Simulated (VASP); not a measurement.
Here is a VASP 6.6.1 calculation.

The input INCAR:

```
PREC = Accurate
ENCUT = 520
EDIFF = 1E-7
ISMEAR = 0
SIGMA = 0.05
LREAL = F
LASPH = T
NELM = 60
ALGO = Fast
ISIF = 2
LWAVE = F
LCHARG = F
GGA = PE
NBANDS = 49
```

KPOINTS

```
Automatic mesh
0
Gamma
  1 1 16
```

The input POSCAR:

```
WSe2
1.0
   15.7000000000      0.0000000000      0.0000000000
    0.0000000000     12.7000000000      0.0000000000
    0.0000000000      0.0000000000      3.2523932944
W Se
3 6
Direct
    0.3465655675      0.5000000000      0.0000000000
    0.5408718600      0.5000000000      0.5000000000
    0.6841615168      0.5000000000      0.0000000000
    0.2817472228      0.6285351846      0.5000000000
    0.4712031386      0.6309193504      0.0000000000
    0.6654640196      0.6477637469      0.5000000000
    0.2817472228      0.3714648154      0.5000000000
    0.4712031386      0.3690806496      0.0000000000
    0.6654640196      0.3522362531      0.5000000000
```

Potentials or basis: VASP PAW PBE potentials, release 64 (W_sv, Se).

The run is started by

```console
$ cat potpaw_PBE.64/W_sv/POTCAR potpaw_PBE.64/Se/POTCAR > POTCAR
$ mpirun -np 1 vasp_std > vasp.out
```

Problem. Estimate the band gap on the k mesh.

Solution. Zero (bands 39 and 40 overlap by 0.13 eV).

Problem. Estimate the largest force.

Solution. 0.044 eV/Å.

Forces in eV/Å, atoms in the order of the input:
```
W    0.000  0.000  0.000
W   -0.015  0.000  0.000
W    0.027  0.000  0.000
Se  -0.018  0.029  0.000
Se   0.003  0.041  0.000
Se   0.009  0.043  0.000
Se  -0.018 -0.029  0.000
Se   0.003 -0.041  0.000
Se   0.009 -0.043  0.000
```

Caveat: spin-orbit coupling is left out, which moves the levels of the heavy elements.

Cost: the PBE single point behind this (9 atoms in its input) needed 11 min on one MPI rank of virtual AMD Turin. The host was shared with other jobs, which can slow a run.
